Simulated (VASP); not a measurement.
Input of a VASP 6.6.1 run:

POSCAR

```
SrLi2NiS4
1.0
   -3.2067824400      3.2067824400      3.8130808600
    3.2067824400     -3.2067824400      3.8130808600
    3.2067824400      3.2067824400     -3.8130808600
Ni Sr Li S
1 1 2 4
Direct
    0.0000000000      0.0000000000      0.0000000000
    0.5000000000      0.5000000000      0.0000000000
    0.2500000000      0.7500000000      0.5000000000
    0.7500000000      0.2500000000      0.5000000000
    0.0352600000      0.0352600000      0.4132000000
    0.9647400000      0.3779400000      0.0000000000
    0.6220600000      0.6220600000      0.5868000000
    0.3779400000      0.9647400000      0.0000000000
```

File INCAR.step1:

```
SYSTEM = SrLi2NiS4
  PREC = Accurate
  ENCUT = 520
  ISMEAR = -5
  SIGMA = 0.0609
  LREAL = .FALSE.
  LASPH = .TRUE.
  NELM = 100
  LMAXMIX = 4
  GGA = PE
  ALGO = Normal
  EDIFF = 1E-4
  LWAVE = .TRUE.
  LCHARG = .FALSE.
```

The input INCAR.step2:

```
SYSTEM = SrLi2NiS4
  PREC = Accurate
  ENCUT = 520
  EDIFF = 1E-6
  ISMEAR = 0
  SIGMA = 0.0609
  LREAL = .FALSE.
  LASPH = .TRUE.
  NELM = 100
  ALGO = Normal
  ISIF = 2
  LWAVE = .FALSE.
  LCHARG = .FALSE.
  LMAXMIX = 4
  METAGGA = R2SCAN
  LMIXTAU = .TRUE.
  LORBIT = 11
  ISTART = 1
```

File KPOINTS:

```
Automatic mesh
0
G
  5 5 5
  0 0 0
```

Potentials or basis: VASP PAW PBE potentials, release 64 (Ni, Sr_sv, Li_sv, S).

Command:

```console
$ cat potpaw_PBE.64/Ni/POTCAR potpaw_PBE.64/Sr_sv/POTCAR potpaw_PBE.64/Li_sv/POTCAR potpaw_PBE.64/S/POTCAR > POTCAR
$ cp INCAR.step1 INCAR
$ mpirun -np 1 vasp_std > vasp.out
$ cp INCAR.step2 INCAR
$ mpirun -np 1 vasp_std > vasp.out
```

Predict the band gap on the k mesh.

zero (bands 25 and 26 overlap by 0.12 eV).

What does it give for the largest force?

1.482 eV/Å.

Forces on the atoms (eV/Å):
```
Ni   0.000  0.000  0.000
Sr   0.000  0.000  0.000
Li   0.000  0.000  0.000
Li   0.000  0.000  0.000
S   -0.805 -0.805  0.948
S   -0.805  0.805 -0.948
S    0.805  0.805  0.948
S    0.805 -0.805 -0.948
```

Caveat: the PAW data sets were made with another functional, which shifts forces and pressure a little; the run has no spin polarisation. With open d or f shells a metallic result of r2SCAN can be an artefact of self-interaction; +U or a hybrid may open a gap.

Cost: the r2SCAN single point behind this (8 atoms in its input) took 8.8 min of wall time on one MPI rank of Intel Xeon Platinum 8259CL (Skylake/Cascade Lake). The host was shared with other jobs.
